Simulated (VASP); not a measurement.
A run of VASP 6.6.1 is set up as follows.

File INCAR:

```
PREC     = Accurate       # precision mode
ENCUT    = 600            # plane-wave cutoff, eV
EDIFF    = 1E-6           # SCF threshold, eV
ISMEAR   = 0              # smearing method
SIGMA    = 0.1            # smearing width, eV
LREAL    = F              # projectors in reciprocal space
LASPH    = T              # aspherical terms in the spheres
NELM     = 120            # most SCF steps
ALGO     = Normal         # electronic algorithm
ISIF     = 2              # what is computed and relaxed
LWAVE    = F              # write WAVECAR
LCHARG   = F              # write CHGCAR
NBANDS   = 12             # bands
GGA_COMPAT= F
```

KPOINTS

```
regular mesh
0
Gamma
  10 10 10
```

Contents of POSCAR:

```
Cu
1.0
   -1.3977119758      1.3977119758      1.3977119758
    1.3977119758     -1.3977119758      1.3977119758
    1.3977119758      1.3977119758     -1.3977119758
Cu
1
Direct
    0.0000000000      0.0000000000      0.0000000000
```

Potentials or basis: VASP PAW LDA potentials, release 64 (Cu).

The run is started by

```console
$ cat potpaw_LDA.64/Cu/POTCAR > POTCAR
$ mpirun -np 1 vasp_std > vasp.out
```

(1) Estimate the band gap on the k mesh.

(2) Estimate the pressure.

## Answers

(1) zero (an odd number of electrons rules out a gap without spin polarisation).

(2) 0.8 GPa.

Time and hardware: the LDA single point behind this took 7.3 s (wall time) on one MPI rank of Intel Xeon 8481C. The host was shared with other jobs.
